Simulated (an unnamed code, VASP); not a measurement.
## Two plane-wave programs on BeAu3

Contents of POSCAR:

```
BeAu3
1.0
    4.0117100000      0.0000000000      0.0000000000
    0.0000000000      4.0117100000      0.0000000000
    0.0000000000      0.0000000000      4.0117100000
Be Au
1 3
Direct
    0.0082800000      0.0082200000      0.0159900000
    0.0157754052      0.4922200000      0.4986800000
    0.4864400000      0.0000200000      0.4732900000
    0.4817100000      0.4784800000      0.0190700000
```

Contents of INCAR.step1:

```
SYSTEM = BeAu3
ALGO = Normal
EDIFF = 1E-4
ENCUT = 520
GGA = PE
ISMEAR = 1
LASPH = .True.
LCHARG = .False.
LREAL = .False.
LWAVE = .True.
NBANDS = 26
NELM = 60
PREC = Accurate
SIGMA = 0.1
```

File INCAR.step2:

```
SYSTEM = BeAu3
ALGO = Normal
EDIFF = 1E-7
ENCUT = 520
ISIF = 2
ISMEAR = 1
ISTART = 1
LASPH = .True.
LCHARG = .False.
LMIXTAU = .True.
LREAL = .False.
LWAVE = .False.
METAGGA = R2SCAN
NBANDS = 26
NELM = 60
PREC = Accurate
SIGMA = 0.1
```

Contents of KPOINTS:

```
k-points
0
Gamma
  4 4 4
  0 0 0
```

Input for the unnamed code:

```yaml
crystal:
  lattice:
    - [4.01171, 0.0, 0.0]
    - [0.0, 4.01171, 0.0]
    - [0.0, 0.0, 4.01171]
  atoms:
    - { symbol: Be, position: [0.00828, 0.00822, 0.01599] }
    - { symbol: Au, position: [0.015775405226200297, 0.49222, 0.49868] }
    - { symbol: Au, position: [0.48644, 2.0e-05, 0.47329] }
    - { symbol: Au, position: [0.48171, 0.47848, 0.01907] }
basis:
  ecutwfc: 650.0
  xc_grid: 2
kpoints:
  mp_grid:
    grid: [4, 4, 4]
hamiltonian:
  xc: r2scan
scf:
  convergence:
    dr2_threshold: 1.0e-09
  occupations:
    method: methfessel_paxton
output:
  forces: true
  stress: true
```

Alike in both runs: task single point; functional r2SCAN; k mesh 4 × 4 × 4; no spin polarisation.

|  | VASP | unnamed code |
| --- | --- | --- |
| version | VASP 6.6.1 | unnamed code |
| potentials or method | VASP PAW PBE potentials, release 64 (Be, Au), cutoff 520 eV | plane waves, PAW |
| occupations | methfessel-paxton of order 1, width 0.1 eV | methfessel-paxton of order 1 |
| valence electrons in the cell | 35 | 59 |

The unnamed code gave:

```
pressure (GPa)                                                : -1.1
traceless stress, the component that is largest in VASP (GPa) : -1.41
rms of the force components (eV/Å)                            : 0.838
```

Question: Estimate VASP's values.

Answer: Pressure (GPa): -1.0; traceless stress, the component that is largest in VASP (GPa): -1.42; rms of the force components (eV/Å): 0.845.

VASP's potentials were made for PBE, not for r2SCAN. Atom by atom the forces differ by 0.008 eV/Å (rms over components). VASP's potentials hold 35 valence electrons a cell and the unnamed code's 59, so a difference there can come from the potentials and not from the codes. The unnamed code's warnings: stress scf threshold loose.

The k mesh is coarse, so the values compare programs but aren't converged. Spin-orbit coupling is off throughout.
